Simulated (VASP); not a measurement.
## RbLaS: single point with r2SCAN

RbLaS:

```xyz
3
Lattice="4.2167 -0.0680 0.0263 -2.1672 3.8636 0.0396 -2.0812 1.4189 7.3785" Properties=species:S:1:pos:R:3 pbc="T T T"
La   -0.2163    2.6684    3.6787
S    -2.3951    4.1113    5.4904
Rb   -2.0820    3.8174    0.0410
```

- Program: VASP 6.6.1
- Task: single point
- Functional: r2SCAN
- Potentials or basis: VASP PAW PBE potentials, release 64 (La, S, Rb_sv)
- Cutoff: 440 eV
- k mesh: 5 × 5 × 3, shifted
- Occupations: fermi-dirac, width 0.1 eV
- Spin: no spin polarisation

```
Pressure               : -0.7 GPa
Largest force          : 2.014 eV/Å
Band gap on the k mesh : zero (bands 13 and 14 overlap by 0.15 eV)
```

Forces on the atoms (eV/Å):
```
La   0.035  0.012  1.355
S    0.686 -0.473 -1.833
Rb  -0.721  0.461  0.479
```

Stress tensor (GPa, compression positive):
```
-0.62 -0.67 -1.96
-0.67 -2.75  0.91
-1.96  0.91  1.23
```

Levels at points of the mesh, in eV from the Fermi level:
```
           k point  band 10  band 11  band 12  band 13  band 14  band 15  band 16  band 17
(0.00, 0.00, 0.50)    -4.10    -3.18    -2.92    -0.64     0.18     0.94     1.03     1.18
```

It took 5.8 min on 1 thread of Intel(R) Xeon(R) Processor (Emerald Rapids) (shared host), peak memory 0.29 GiB.

Caveat: the PAW data sets were made with another functional, which shifts forces and pressure a little; spin-orbit coupling is left out, which moves the levels of the heavy elements.
